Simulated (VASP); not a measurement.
# Ge (Fd-3m) in VASP: settings compared

The runs below take Ge through single point, with PBE0, HSE06.

Everything below comes from runs of VASP 6.6.1. Logs are shortened: lines on timing, memory, paths and dates and some standing lists are left out, and cuts for length are marked.

**The experiment to reproduce.**

From “Temperature-dependent photoluminescence in Ge: experiment and theory”, 2020, arxiv:2003.00143, for a bulk crystal of Ge at 0 K: band gap 0.744 eV (indirect).

How close the calculation comes is told below.

### Step 1. The cell of the first run

Symmetry: Fd-3m, No. 227, cubic system. The conventional cell has a = 5.658 Å, b = 5.658 Å, c = 5.658 Å, α = 90.00°, β = 90.00°, γ = 90.00°. Ge (site symmetry -43m) has 4 Ge at 2.45 Å within 3.2 Å.

### Step 2. Single point, PBE0, non-collinear spin, zero start, spin-orbit coupling

Contents of POSCAR:

```
Ge
1.0
    0.0000000000      2.8289100000      2.8289100000
    2.8289100000      0.0000000000      2.8289100000
    2.8289100000      2.8289100000      0.0000000000
Ge
2
Direct
    0.7500000000      0.7500000000      0.7500000000
    0.5000000000      0.5000000000      0.5000000000
```

Contents of INCAR.step1:

```
PREC = Accurate
ENCUT = 520
EDIFF = 1E-5
ISMEAR = -1
SIGMA = 0.05
LREAL = F
LASPH = T
NELM = 150
ALGO = Normal
ISIF = 2
LWAVE = T
LCHARG = F
MAGMOM = 0 0 0 0 0 0
LORBIT = 11
LSORBIT = T
GGA_COMPAT = F
LORBMOM = T
NBANDS = 40
GGA = PE
KPAR = 2
```

Contents of INCAR.step2:

```
PREC = Accurate
ENCUT = 520
EDIFF = 1E-7
ISMEAR = -1
SIGMA = 0.05
LREAL = F
LASPH = T
NELM = 150
ALGO = Normal
ISIF = 2
LWAVE = F
LCHARG = F
MAGMOM = 0 0 0 0 0 0
LORBIT = 11
LSORBIT = T
GGA_COMPAT = F
LORBMOM = T
GGA = PE
LHFCALC = T
AEXX = 0.25
PRECFOCK = Normal
NBANDS = 40
ISTART = 1
KPAR = 2
```

Contents of KPOINTS:

```
regular mesh
0
Gamma
  4 4 4
```

Potentials or basis: VASP PAW PBE potentials, release 64 (Ge_d).

On the command line:

```sh
$ cat potpaw_PBE.64/Ge_d/POTCAR > POTCAR
$ cp INCAR.step1 INCAR
$ mpirun -np 2 vasp_ncl > vasp.out
$ cp INCAR.step2 INCAR
$ mpirun -np 2 vasp_ncl > vasp.out
```

OUTCAR:

```text
PREC = Accurate
   ENCUT = 520
   EDIFF = 1E-7
   ISMEAR = -1
   LREAL = F
   LASPH = T
   NELM = 150
   ISIF = 2
   LORBIT = 11
   LSORBIT = T
   GGA = PE
   LHFCALC = T
   AEXX = 0.25
   PRECFOCK = Normal
   ISTART = 1

 ion  position               nearest neighbor table
   1  0.750  0.750  0.750-   2 2.45   2 2.45   2 2.45   2 2.45
   2  0.500  0.500  0.500-   1 2.45   1 2.45   1 2.45   1 2.45

  LATTYP: Found a face centered cubic cell.
 ALAT       =     5.6578200000

  Lattice vectors:

 A1 = (   0.0000000000,   2.8289100000,   2.8289100000)
 A2 = (   2.8289100000,   0.0000000000,   2.8289100000)
 A3 = (   2.8289100000,   2.8289100000,   0.0000000000)

Analysis of symmetry for initial positions (statically):
=====================================================================
 Subroutine PRICEL returns:
 Original cell was already a primitive cell.

 Routine SETGRP: Setting up the symmetry group for a
 face centered cubic supercell.

 Subroutine GETGRP returns: Found 48 space group operations
 (whereof 24 operations were pure point group operations)
 out of a pool of 48 trial point group operations.

The static configuration has the point symmetry T_d .
 The point group associated with its full space group is O_h .

Analysis of symmetry for dynamics (positions and initial velocities):
=====================================================================
 Subroutine PRICEL returns:
 Original cell was already a primitive cell.

 Routine SETGRP: Setting up the symmetry group for a
 face centered cubic supercell.

 Subroutine GETGRP returns: Found 48 space group operations
 (whereof 24 operations were pure point group operations)
 out of a pool of 48 trial point group operations.

The dynamic configuration has the point symmetry T_d .
 The point group associated with its full space group is O_h .

Analysis of structural, dynamic, and magnetic symmetry:
=====================================================================
 Subroutine PRICEL returns:
 Original cell was already a primitive cell.

 Routine SETGRP: Setting up the symmetry group for a
 face centered cubic supercell.

 Subroutine GETGRP returns: Found 48 space group operations
 (whereof 24 operations were pure point group operations)
 out of a pool of 48 trial point group operations.

The overall configuration has the point symmetry T_d .
 The point group associated with its full space group is O_h .

 Subroutine INISYM returns: Found 48 space group operations
 (whereof 24 operations are pure point group operations),
 and found     1 'primitive' translations

----------------------------------------------------------------------------------------

                                     Primitive cell

  volume of cell :      45.2780

  direct lattice vectors                    reciprocal lattice vectors
     0.000000000  2.828910000  2.828910000    -0.176746521  0.176746521  0.176746521
     2.828910000  0.000000000  2.828910000     0.176746521 -0.176746521  0.176746521
     2.828910000  2.828910000  0.000000000     0.176746521  0.176746521 -0.176746521

  length of vectors
     4.000682889  4.000682889  4.000682889     0.306133954  0.306133954  0.306133954

  position of ions in fractional coordinates (direct lattice)
     0.750000000  0.750000000  0.750000000
     0.500000000  0.500000000  0.500000000

  ion indices of the primitive-cell ions
   primitive index   ion index
                 1           1
                 2           2

----------------------------------------------------------------------------------------

 KPOINTS: regular mesh

Automatic generation of k-mesh.
 Grid dimensions read from file:
[... 94 lines left out ...]

 number of electron      28.0000022 magnetization      -0.0000000      0.0000000      0.0000000

 number of electron      28.0000022 magnetization       0.0000000      0.0000000      0.0000000

 number of electron      28.0000022 magnetization      -0.0000000     -0.0000000     -0.0000000

 Free energy of the ion-electron system (eV)
  ---------------------------------------------------
  ext. energy  EPLUGINS =         0.00000000
  ---------------------------------------------------
  free energy    TOTEN  =       -11.51627835 eV

  energy without entropy =      -11.51627830  energy(sigma->0) =      -11.51627832

 E-fermi :   5.1384     XC(G=0):  -7.8233

 val. band max:        4.4124139305   @ k =   0.0000   0.0000   0.0000
 cond. band min:       5.9013184975   @ k =   0.5000   0.0000   0.0000
 fundamental gap:      1.4889045670
 Fermi energy:         5.1383890477

 k-point     1 :       0.0000    0.0000    0.0000
  band No.  band energies     occupation
      1     -23.9058      1.00000
      2     -23.9058      1.00000
      3     -23.9058      1.00000
      4     -23.9058      1.00000
      5     -23.8440      1.00000
      6     -23.8440      1.00000
[... 333 lines left out ...]
     39      17.4096      0.00000
     40      17.4096      0.00000

------------------------ aborting loop because EDIFF is reached ----------------------------------------

  FORCE on cell =-STRESS in cart. coord.  units (eV):
  Direction    XX          YY          ZZ          XY          YZ          ZX
  --------------------------------------------------------------------------------------
  -------------------------------------------------------------------------------------
  Total        0.2278421      0.2278421      0.2278421     -0.0000000      0.0000000      0.0000000
  in kB        8.0622681      8.0622681      8.0622681     -0.0000000      0.0000000      0.0000000
  external PRESSURE =       8.0622681 kB  Pullay stress =       0.0000000 kB

 VOLUME and BASIS-vectors are now :
 -----------------------------------------------------------------------------
  energy-cutoff  :      520.00
  volume of cell :       45.28
      direct lattice vectors                 reciprocal lattice vectors
     0.000000000  2.828910000  2.828910000    -0.176746521  0.176746521  0.176746521
     2.828910000  0.000000000  2.828910000     0.176746521 -0.176746521  0.176746521
     2.828910000  2.828910000  0.000000000     0.176746521  0.176746521 -0.176746521

 POSITION                                       TOTAL-FORCE (eV/Angst)
 -----------------------------------------------------------------------------------
      4.24336      4.24336      4.24336         0.000000      0.000000      0.000000
      2.82891      2.82891      2.82891        -0.000000     -0.000000     -0.000000
 -----------------------------------------------------------------------------------
    total drift:                               -0.000001     -0.000000     -0.000001

  FREE ENERGIE OF THE ION-ELECTRON SYSTEM (eV)
  ---------------------------------------------------
  free  energy   TOTEN  =       -11.5162783468 eV

  energy  without entropy=      -11.5162782976  energy(sigma->0) =      -11.51627832

 orbital moment (x)

 # of ion     p       d       tot
 ----------------------------------------
  1        -0.000   0.000   0.000
  2         0.000   0.000   0.000
 ----------------------------------------
           -0.000   0.000   0.000

 orbital moment (y)

 # of ion     p       d       tot
 ----------------------------------------
  1        -0.000   0.000  -0.000
  2         0.000   0.000   0.000
 ----------------------------------------
           -0.000   0.000   0.000

 orbital moment (z)

 # of ion     p       d       tot
 ----------------------------------------
  1        -0.000  -0.000  -0.000
  2         0.000   0.000   0.000
 ----------------------------------------
            0.000   0.000   0.000

 Spin-Orbit-Coupling matrix elements

 Ion:    1  E_soc:     -0.0164791
 l=   1
     0.0000000    -0.0018806    -0.0018806
    -0.0018806     0.0000000    -0.0018806
    -0.0018806    -0.0018806     0.0000000
 l=   2
     0.0000000    -0.0001754     0.0000000    -0.0001754    -0.0006905
    -0.0001754     0.0000000    -0.0005179    -0.0001754    -0.0001726
     0.0000000    -0.0005179     0.0000000    -0.0005178     0.0000000
    -0.0001754    -0.0001754    -0.0005178     0.0000000    -0.0001726
    -0.0006905    -0.0001726     0.0000000    -0.0001726     0.0000000
 l=   3
     0.0000000     0.0000000     0.0000000     0.0000000     0.0000000     0.0000000     0.0000000
     0.0000000     0.0000000     0.0000000     0.0000000     0.0000000     0.0000000     0.0000000
     0.0000000     0.0000000     0.0000000     0.0000000     0.0000000     0.0000000     0.0000000
     0.0000000     0.0000000     0.0000000     0.0000000     0.0000000     0.0000000     0.0000000
     0.0000000     0.0000000     0.0000000     0.0000000     0.0000000     0.0000000     0.0000000
     0.0000000     0.0000000     0.0000000     0.0000000     0.0000000     0.0000000     0.0000000
     0.0000000     0.0000000     0.0000000     0.0000000     0.0000000     0.0000000     0.0000000

 Ion:    2  E_soc:     -0.0164791
 l=   1
     0.0000000    -0.0018806    -0.0018806
    -0.0018806     0.0000000    -0.0018806
    -0.0018806    -0.0018806     0.0000000
 l=   2
     0.0000000    -0.0001754     0.0000000    -0.0001754    -0.0006905
    -0.0001754     0.0000000    -0.0005179    -0.0001754    -0.0001726
     0.0000000    -0.0005179     0.0000000    -0.0005178     0.0000000
    -0.0001754    -0.0001754    -0.0005178     0.0000000    -0.0001726
    -0.0006905    -0.0001726     0.0000000    -0.0001726     0.0000000
 l=   3
     0.0000000     0.0000000     0.0000000     0.0000000     0.0000000     0.0000000     0.0000000
     0.0000000     0.0000000     0.0000000     0.0000000     0.0000000     0.0000000     0.0000000
     0.0000000     0.0000000     0.0000000     0.0000000     0.0000000     0.0000000     0.0000000
     0.0000000     0.0000000     0.0000000     0.0000000     0.0000000     0.0000000     0.0000000
     0.0000000     0.0000000     0.0000000     0.0000000     0.0000000     0.0000000     0.0000000
     0.0000000     0.0000000     0.0000000     0.0000000     0.0000000     0.0000000     0.0000000
     0.0000000     0.0000000     0.0000000     0.0000000     0.0000000     0.0000000     0.0000000

 total charge

# of ion       s       p       d       tot
------------------------------------------
    1        1.091   1.321  10.028  12.439
    2        1.091   1.321  10.028  12.439
--------------------------------------------------
tot          2.182   2.641  20.056  24.879

 magnetization (x)

# of ion       s       p       d       tot
------------------------------------------
    1        0.000   0.000   0.000   0.000
    2        0.000   0.000   0.000   0.000
--------------------------------------------------
tot          0.000   0.000   0.000   0.000

 magnetization (y)

# of ion       s       p       d       tot
------------------------------------------
    1        0.000   0.000   0.000   0.000
    2        0.000   0.000  -0.000   0.000
--------------------------------------------------
tot          0.000   0.000  -0.000   0.000

 magnetization (z)

# of ion       s       p       d       tot
------------------------------------------
    1       -0.000  -0.000   0.000  -0.000
    2        0.000  -0.000   0.000  -0.000
--------------------------------------------------
tot         -0.000  -0.000   0.000  -0.000
```

Run time: 74 min. Hardware: 2 MPI ranks of Intel Xeon Platinum 8259CL at 2.50GHz (Skylake/Cascade Lake), shared host; peak memory 0.3 GiB.

What came out:

| Item | Value |
| --- | --- |
| Free energy | -11.5163 eV |
| Pressure | 0.8 GPa |
| Net moment | 0.00 μB per cell |
| Valence electrons inside the program's atomic spheres | Ge 12.44 |

Moments on the atoms (μB; x, y, z):
```
Ge  0.00 0.00 0.00
Ge  0.00 0.00 0.00
```

Caveat: the k points lie up to 0.48 Å⁻¹ apart; the PAW data sets were made with another functional, which shifts forces and pressure a little.

### Step 3. Single point, PBE0

POSCAR is that of step 2.

Contents of INCAR.step1:

```
PREC     = Accurate       # precision mode
ENCUT    = 520            # plane-wave cutoff, eV
EDIFF    = 1E-5           # SCF threshold, eV
ISMEAR   = -1             # smearing method
SIGMA    = 0.05           # smearing width, eV
LREAL    = False          # projectors in reciprocal space
LASPH    = True           # aspherical terms in the spheres
NELM     = 100            # most SCF steps
ALGO     = Normal         # electronic algorithm
ISIF     = 2              # what is computed and relaxed
LWAVE    = True           # write WAVECAR
NBANDS   = 21             # bands
GGA      = PE             # functional
```

Contents of INCAR.step2:

```
PREC     = Accurate       # precision mode
ENCUT    = 520            # plane-wave cutoff, eV
EDIFF    = 1E-7           # SCF threshold, eV
ISMEAR   = -1             # smearing method
SIGMA    = 0.05           # smearing width, eV
LREAL    = False          # projectors in reciprocal space
LASPH    = True           # aspherical terms in the spheres
NELM     = 100            # most SCF steps
ALGO     = Normal         # electronic algorithm
ISIF     = 2              # what is computed and relaxed
LWAVE    = False          # write WAVECAR
LCHARG   = True           # write CHGCAR
GGA      = PE             # functional
LHFCALC  = True           # exact exchange
AEXX     = 0.25           # exact-exchange fraction
PRECFOCK = Normal       
LELF     = True           # ELF
LVHAR    = True         
NBANDS   = 21             # bands
ISTART   = 1
```

Contents of KPOINTS:

```
Automatic mesh
0
Gamma
  5 5 5
```

Potentials or basis: VASP PAW PBE potentials, release 64 (Ge_d).

On the command line:

```sh
$ cat potpaw_PBE.64/Ge_d/POTCAR > POTCAR
$ cp INCAR.step1 INCAR
$ mpirun -np 1 vasp_std > vasp.out
$ cp INCAR.step2 INCAR
$ mpirun -np 1 vasp_std > vasp.out
```

It took 28 min on 1 thread of Intel Xeon 6975P-C (Granite Rapids), shared host; peak memory 0.17 GiB.

It converged, with:

| Quantity | Value |
| --- | --- |
| Free energy | -11.6144 eV |
| Pressure | 0.7 GPa |
| Band gap on the k mesh | 1.56 eV |

Levels at points of the mesh, in eV from the valence-band top:
| k point | band 12 | band 13 | band 14 | band 15 | band 16 | band 17 |
| --- | --- | --- | --- | --- | --- | --- |
| (0.00, 0.00, 0.00) | 0.00 | 0.00 | 0.00 | 1.56 | 3.92 | 3.92 |

Caveat: the PAW data sets were made with another functional, which shifts forces and pressure a little; an odd mesh through Γ misses points on the zone boundary, where band edges can lie.

(Continued in part 2 of 2.)
